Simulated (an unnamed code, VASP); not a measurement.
Two plane-wave programs on Sn

The input INCAR:

```
SYSTEM = Sn
ALGO = Fast
EDIFF = 1E-7
ENCUT = 520
GGA = CA
ISIF = 2
ISMEAR = -1
LASPH = .True.
LCHARG = .True.
LELF = .True.
LREAL = .False.
LVHAR = .True.
LWAVE = .False.
NBANDS = 21
NELM = 60
PREC = Accurate
SIGMA = 0.05
```

KPOINTS

```
k-points
0
Gamma
  9 9 9
  0 0 0
```

The input POSCAR:

```
Sn
1.0
   -2.8801207477      2.8801207477      1.5666540120
    2.8801207477     -2.8801207477      1.5666540120
    2.8801207477      2.8801207477     -1.5666540120
Sn
2
Direct
    0.0000000000      0.0000000000      0.0000000000
    0.7500000000      0.2500000000      0.5000000000
```

Contents of input.yaml:

```yaml
crystal:
  lattice:
    - [-2.8801207477, 2.8801207477, 1.566654012]
    - [2.8801207477, -2.8801207477, 1.566654012]
    - [2.8801207477, 2.8801207477, -1.566654012]
  atoms:
    - { symbol: Sn, position: [0.0, 0.0, 0.0] }
    - { symbol: Sn, position: [0.75, 0.25, 0.5] }
hamiltonian:
  xc: lda
  pseudopotentials: { kind: paw }
kpoints:
  mp_grid: { grid: [9, 9, 9] }
scf:
  occupations: { method: fermi_dirac, width: 0.05 }
output:
  forces: true
  stress: true
  eigenvalues: true
```

Alike in both runs: task single point; functional LDA; k mesh 9 × 9 × 9; occupations fermi-dirac, width 0.05 eV; no spin polarisation.

|  | VASP | unnamed code |
| --- | --- | --- |
| version | VASP 6.6.1 | unnamed code |
| potentials or method | VASP PAW LDA potentials, release 64 (Sn_d) | unnamed-code PAW |
| plane-wave cutoff (eV) | 520 | 420 |
| valence electrons in the cell | 28 | 28 |

VASP gave:

| Item | Value |
| --- | --- |
| gap on the k mesh at the Fermi level (eV) | none |
| pressure (GPa) | 0.6 |
| traceless stress, the component that is largest in VASP (GPa) | -0.45 |

Task: What did the unnamed code give for the same quantities?

Result: gap on the k mesh at the Fermi level (eV): none; pressure (GPa): 0.5; traceless stress, the component that is largest in VASP (GPa): -0.43.

LDA's correlation is that of Perdew and Zunger in VASP and of Perdew and Wang (1992) in the unnamed code. A gap of «none» marks a metal or a gap that the smearing closes.

How long it took:

|  | VASP | unnamed code |
| --- | --- | --- |
| wall time | not given | 2 s |
| run on | 1 core | 2 threads |
| processor | AMD EPYC 7R13 (Zen 3) | Arm Neoverse V2 |
| launch command | `mpirun -np 1 vasp_std > vasp.out` | `dft run input.yaml --threads 2 --pin off --max-ram 5632MiB --backend cpu --events-out ev --progress --plain --runs-dir out` |

Each run was timed once on a shared host, so it is rough. A run may also have computed things that aren't shown. The unnamed code was a development build. These times show the scale of the cost.
